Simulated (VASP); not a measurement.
Wanted: the native input for a VASP 6.6.1 run.

```yaml
Task: single point
Functional: LDA
Potentials_or_basis: VASP PAW LDA potentials, release 64 (Zn, S, H)
Cutoff: 400 eV
k_mesh: 3 × 2 × 2
Occupations: gaussian, width 0.1 eV
Spin: no spin polarisation
Dipole_correction: no
Further_INCAR_settings: ALGO = Normal; EDIFF = 1e-06; NBANDS = 46
```

The structure of Zn4HS4 (a cell with a defect) lies in POSCAR:

```
Zn4HS4
1.0
    3.8110000000      0.0000000000      0.0000000000
   -3.8110000000      6.6008460000      0.0000000000
    0.0000000000      0.0000000000      6.2340000000
Zn S H
4 4 1
Direct
    0.3333333333      0.3333333333      0.0000000000
    0.6666666667      0.1666666667      0.5000000000
    0.3333333333      0.8333333333      0.0000000000
    0.6666666667      0.6666666667      0.5000000000
    0.3333333333      0.3333333333      0.3850000000
    0.6666666667      0.1666666667      0.8850000000
    0.3333333333      0.8333333333      0.3850000000
    0.6666666667      0.6666666667      0.8850000000
   -0.0002184759     -0.0831796409      0.1357712544
```

One way to write it, as run:

INCAR

```
SYSTEM = Zn4HS4
  PREC = Accurate
  ENCUT = 400
  EDIFF = 1E-6
  ISMEAR = 0
  SIGMA = 0.1
  LREAL = .FALSE.
  LASPH = .TRUE.
  NELM = 120
  ALGO = Normal
  ISIF = 2
  LWAVE = .FALSE.
  LCHARG = .TRUE.
  LELF = .TRUE.
  LVHAR = .TRUE.
  NBANDS = 46
  GGA_COMPAT = .FALSE.
```

KPOINTS

```
Automatic mesh
0
G
  3 2 2
  0 0 0
```

Potentials or basis: VASP PAW LDA potentials, release 64 (Zn, S, H).

Command:

```console
$ cat potpaw_LDA.64/Zn/POTCAR potpaw_LDA.64/S/POTCAR potpaw_LDA.64/H/POTCAR > POTCAR
$ mpirun -np 1 vasp_std > vasp.out
```

It gave:

The pressure is -2.4 GPa and the largest force is 0.668 eV/Å. The band gap on the k mesh is zero (an odd number of electrons rules out a gap without spin polarisation).

Caveat: the k points lie up to 0.57 Å⁻¹ apart, too coarse for converged energies and pressures of a metal; an odd number of electrons without spin polarisation forces a metal; a magnetic or distorted state may lie lower.

Wall time 50 s on 1 thread of Intel(R) Xeon(R) Processor (Emerald Rapids) (shared host), peak memory 0.2 GiB.
